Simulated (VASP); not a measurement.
Write the native input for VASP 6.6.1 that does the following.

```yaml
Task: relaxation of cell and atoms
Functional: PBE
Potentials_or_basis: VASP PAW PBE potentials, release 64 (Si, Sn_d)
Cutoff: 500 eV
k_mesh: 4 × 4 × 4
Occupations: gaussian, width 0.2 eV
Spin: no spin polarisation
Dipole_correction: no
Further_INCAR_settings: ALGO = Normal; EDIFF = 1e-07; IBRION = 2; EDIFFG = -0.08; NSW = 36; ISIF = 3
```

The structure of Si6Sn lies in POSCAR:

```
Si6Sn
1.0
    4.7898251100      0.0000000000      0.0000000000
    0.0000000000      4.7898251100      0.0000000000
    0.0000000000      0.0000000000      4.7898251100
Si Sn
6 1
Direct
    0.0000000000      0.0000000000      0.2962999900
    0.0000000000      0.0000000000      0.7037000100
    0.2962999900      0.0000000000      0.0000000000
    0.7037000100      0.0000000000      0.0000000000
    0.0000000000      0.2962999900      0.0000000000
    0.0000000000      0.7037000100      0.0000000000
    0.5000000000      0.5000000000      0.5000000000
```

The cell was generated, and may not be a known phase.

The input as run:

INCAR

```
  PREC = Accurate
  ENCUT = 500
  EDIFF = 1E-7
  ISMEAR = 0
  SIGMA = 0.2
  LREAL = F
  LASPH = T
  NELM = 120
  ALGO = Normal
  ISIF = 3
  LWAVE = F
  LCHARG = F
  GGA = PE
  IBRION = 2
  NSW = 36
  EDIFFG = -0.08
  GGA_COMPAT = F
  NELMIN = 4
```

KPOINTS

```
regular mesh
0
Gamma
  4 4 4
```

Potentials or basis: VASP PAW PBE potentials, release 64 (Si, Sn_d).

Run with:

```sh
$ cat potpaw_PBE.64/Si/POTCAR potpaw_PBE.64/Sn_d/POTCAR > POTCAR
$ mpirun -np 1 vasp_std > vasp.out
```

Results of the run:

| Property | Result |
| --- | --- |
| Relaxed volume | 27.21 Å³/atom |
| Relaxed cell | a = 5.753 Å, b = 5.753 Å, c = 5.753 Å, α = 90.00°, β = 90.00°, γ = 90.00° |
| Space group after relaxing (to 0.1 Å) | Pm-3m (No. 221) |
| Pressure after relaxing | 0.0 GPa |
| Largest force after relaxing | 0.003 eV/Å |
| Band gap on the k mesh | zero (bands 19 and 20 overlap by 0.97 eV) |

Caveat: the volume moved by over 15 % at a fixed basis, so the end points are rough; spin-orbit coupling is left out, which moves the levels of the heavy elements.

Wall time 7.6 min on 1 thread of Intel Xeon 8481C (shared host), peak memory 0.22 GiB.
